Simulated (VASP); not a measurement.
A run of VASP 6.6.1 is set up as follows.

The input INCAR:

```
SYSTEM = Hg
PREC     = Accurate       ! precision mode
ENCUT    = 500            ! plane-wave cutoff, eV
EDIFF    = 1E-6           ! SCF threshold, eV
ISMEAR   = -5             ! smearing method
SIGMA    = 0.1            ! smearing width, eV
LREAL    = .FALSE.        ! projectors in reciprocal space
LASPH    = .TRUE.         ! aspherical terms in the spheres
NELM     = 120            ! most SCF steps
ALGO     = Normal         ! electronic algorithm
ISIF     = 2              ! what is computed and relaxed
LWAVE    = .FALSE.        ! write WAVECAR
LCHARG   = .FALSE.        ! write CHGCAR
GGA      = PE             ! functional
IVDW     = 12             ! dispersion correction
NBANDS   = 19             ! bands
ISYM     = 0            
GGA_COMPAT= .FALSE.
```

KPOINTS

```
Automatic mesh
0
G
  5 3 3
  0 0 0
```

POSCAR

```
Hg
1.0
    3.4618096384      0.0000000000      0.0000000000
   -1.7309048192      2.9980150899      0.0000000000
    0.0000000000      0.0000000000      5.4875482800
Hg
2
Direct
    0.6666666667      0.3333333333      0.7864461486
    0.3333333333      0.6666666667      0.2500000000
```

Potentials or basis: VASP PAW PBE potentials, release 64 (Hg).

Launch:

```bash
$ cat potpaw_PBE.64/Hg/POTCAR > POTCAR
$ mpirun -np 1 vasp_std > vasp.out
```

Task: Estimate the pressure.

Result: 0.0 GPa.

Task: What does it give for the dispersion energy per atom?

Result: -0.368 eV.

Stress tensor (GPa, compression positive):
```
-0.50  0.70  0.02
 0.70 -1.38 -0.09
 0.02 -0.09  1.91
```

Caveat: the k points lie up to 0.61 Å⁻¹ apart; tetrahedron occupations give inexact forces and stress in metals.

The PBE+D3(BJ) single point behind this (2 atoms in its input) took 24 s (wall time) on one MPI rank of Intel Xeon Platinum 8259CL (Skylake/Cascade Lake). The host was shared with other jobs, which can slow a run.
